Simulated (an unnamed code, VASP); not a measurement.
One calculation of Ce, two programs

```
Ce
1.0
     0.00000    2.26493    2.26493
     2.26493    0.00000    2.26493
     2.26493    2.26493    0.00000
Ce
1
Direct
  0.00000 0.00000 0.00000
```

Alike in both runs: task single point; functional LDA; k mesh 7 × 7 × 7; occupations fermi-dirac, width 0.1 eV; no spin polarisation.

|  | VASP | unnamed code |
| --- | --- | --- |
| version | VASP 6.6.1 | unnamed code |
| potentials or method | VASP PAW LDA potentials, release 64 (Ce), cutoff 500 eV | plane waves (420 eV) with PAW, scalar-relativistic |
| valence electrons in the cell | 12 | 12 |

|  | VASP | unnamed code | unnamed code less VASP |
| --- | --- | --- | --- |
| pressure (GPa) | -0.3 | 0.3 | +0.61 |

LDA's correlation is that of Perdew and Zunger in VASP and of Perdew and Wang (1992) in the unnamed code.

Neither program's run includes spin-orbit coupling.

Time and hardware:

|  | VASP | unnamed code |
| --- | --- | --- |
| wall time | not given | 0.48 s |
| run on | 1 core | 2 threads |
| processor | AMD EPYC 9R45 (Zen 5) | Arm Neoverse V1 |
| launch command | `mpirun -np 1 vasp_std > vasp.out` | `dft run input.yaml --threads 2 --pin off --max-ram 5120MiB --backend cpu --events-out ev --progress --plain --runs-dir out` |

Each time is that of a single run on a host shared with other jobs, which can slow it. A run may also have computed things that aren't shown. The unnamed code was a development build. These times show the scale of the cost.
